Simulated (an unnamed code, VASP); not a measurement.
Zn in VASP and in the unnamed code

File POSCAR:

```
Zn
1.0
    2.5953344750      0.0000000000      0.0000000000
   -1.2976672375      2.2476255866      0.0000000000
    0.0000000000      0.0000000000      4.9905328630
Zn
2
Direct
    0.3333333333      0.6666666667      0.2500000000
    0.6666666667      0.3333333333      0.7500000000
```

INCAR.step1

```
PREC = Accurate ; ENCUT = 600
ISMEAR = -1 ; SIGMA = 0.15
LREAL = False ; LASPH = True
NELM = 80 ; GGA = PE
ALGO = Normal ; EDIFF = 1E-4
LWAVE = True ; LCHARG = False
```

INCAR.step2

```
PREC = Accurate ; ENCUT = 600
EDIFF = 1E-6 ; ISMEAR = -1
SIGMA = 0.15 ; LREAL = False
LASPH = True ; NELM = 80
ALGO = Normal ; ISIF = 3
LWAVE = False ; LCHARG = False
METAGGA = R2SCAN ; LMIXTAU = True
IBRION = 2 ; NSW = 80
EDIFFG = -0.001 ; ISTART = 1
```

File KPOINTS:

```
regular mesh
0
Gamma
  18 18 8
```

Input for the unnamed code:

```yaml
crystal:
  lattice:
    - [2.5953344779, 0.0, 0.0]
    - [-1.297667239, 2.2476255892, 0.0]
    - [0.0, 0.0, 4.9905328455]
  atoms:
    - { symbol: Zn, position: [0.3333333333, 0.6666666667, 0.25] }
    - { symbol: Zn, position: [0.6666666667, 0.3333333333, 0.75] }
basis:
  ecutwfc: 500
kpoints:
  mp_grid: { grid: [18, 18, 8] }
hamiltonian:
  xc: r2scan
scf:
  occupations: { method: fermi_dirac, width: 0.15 }
output:
  forces: true
  stress: true
  eigenvalues: true
relax:
  adjacent_minimum: "off"
  f_tol: 0.001
  max_steps: 60
  cell: { stress_tol: 0.01 }
```

Alike in both runs: task relaxation of cell and atoms; functional r2SCAN; k mesh 18 × 18 × 8; occupations fermi-dirac, width 0.15 eV; no spin polarisation.

|  | VASP | unnamed code |
| --- | --- | --- |
| version | VASP 6.6.1 | unnamed code |
| potentials or method | VASP PAW PBE potentials, release 64 (Zn) | scalar-relativistic, plane waves, PAW |
| plane-wave cutoff (eV) | 600 | 500 |
| valence electrons in the cell | 24 | 24 |

The unnamed code gave:

```
gap on the k mesh at the Fermi level, each at its own relaxed structure (eV)  : none
relaxed volume (Å³/atom)                                                      : 14.50
relaxed length of the cell vector where the two differ most in proportion (Å) : 4.949
```

**Question.** Which values does VASP return?

**Answer.** gap on the k mesh at the Fermi level, each at its own relaxed structure (eV): none; relaxed volume (Å³/atom): 14.53; relaxed length of the cell vector where the two differ most in proportion (Å): 4.938.

VASP's potentials were made for PBE, not for r2SCAN. A gap of «none» marks a metal or a gap that the smearing closes.

Run times:

|  | VASP | unnamed code |
| --- | --- | --- |
| wall time | not given | 112 s |
| run on | 1 core | 1 thread |
| processor | AMD EPYC 9R45 (Zen 5) | Intel Xeon at 2.5 GHz (Skylake/Cascade Lake) |
| launch command | `mpirun -np 1 vasp_std > vasp.out` | `dft run input.yaml --threads 1 --pin off --max-ram 2560MiB --backend cpu --events-out ev --progress --plain --runs-dir out` |

Each run was timed once on a host shared with other jobs, which can slow it. The unnamed code's time covers its whole relaxation, of 6 steps. The unnamed code was a development build.
